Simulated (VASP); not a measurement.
Wanted: the native input for a VASP 6.6.1 run.

| Quantity | Value |
| --- | --- |
| Task | single point |
| Functional | LDA |
| Potentials or basis | VASP PAW LDA potentials, release 64 (Ba_sv, O, Ti_sv) |
| Cutoff | 600 eV |
| k mesh | 8 × 8 × 8 |
| Occupations | gaussian, width 0.02 eV |
| Spin | no spin polarisation |
| Dipole correction | no |
| Further INCAR settings | ALGO = Normal; EDIFF = 1e-06; NBANDS = 28 |

The structure of BaTiO3 lies in POSCAR:

```
BaTiO3
1.0
    3.9351221488      0.0000000000      0.0000000000
    0.0000000000      3.9351221488      0.0000000000
    0.0000000000      0.0000000000      3.9351221488
Ba O Ti
1 3 1
Direct
    0.0000000000      0.0000000000      0.0000000000
    0.5000000000      0.5000000000      0.0000000000
    0.0000000000      0.5000000000      0.5000000000
    0.5000000000      0.0000000000      0.5000000000
    0.5000000000      0.5000000000      0.5000000000
```

One way to write it, as run:

INCAR

```
ALGO = Normal ; EDIFF = 1E-6
ENCUT = 600 ; GGA = CA
GGA_COMPAT = False ; ISIF = 2
ISMEAR = 0 ; LASPH = True
LCHARG = False ; LREAL = False
LWAVE = False ; NBANDS = 28
NELM = 120 ; PREC = Accurate
SIGMA = 0.02
```

KPOINTS

```
k-points
0
Gamma
  8 8 8
```

Potentials or basis: VASP PAW LDA potentials, release 64 (Ba_sv, O, Ti_sv).

Command:

```console
$ cat potpaw_LDA.64/Ba_sv/POTCAR potpaw_LDA.64/O/POTCAR potpaw_LDA.64/Ti_sv/POTCAR > POTCAR
$ mpirun -np 1 vasp_std > vasp.out
```

It gave:

```yaml
Pressure: 2.3 GPa
Band_gap_on_the_k_mesh: 1.75 eV (least direct gap 1.84 eV)
```

Caveat: spin-orbit coupling is left out, which moves the levels of the heavy elements.

Wall time 52 s on 1 thread of AMD EPYC 7R43 64-Core Processor (Zen 3), with other jobs on the host, peak memory 0.17 GiB.
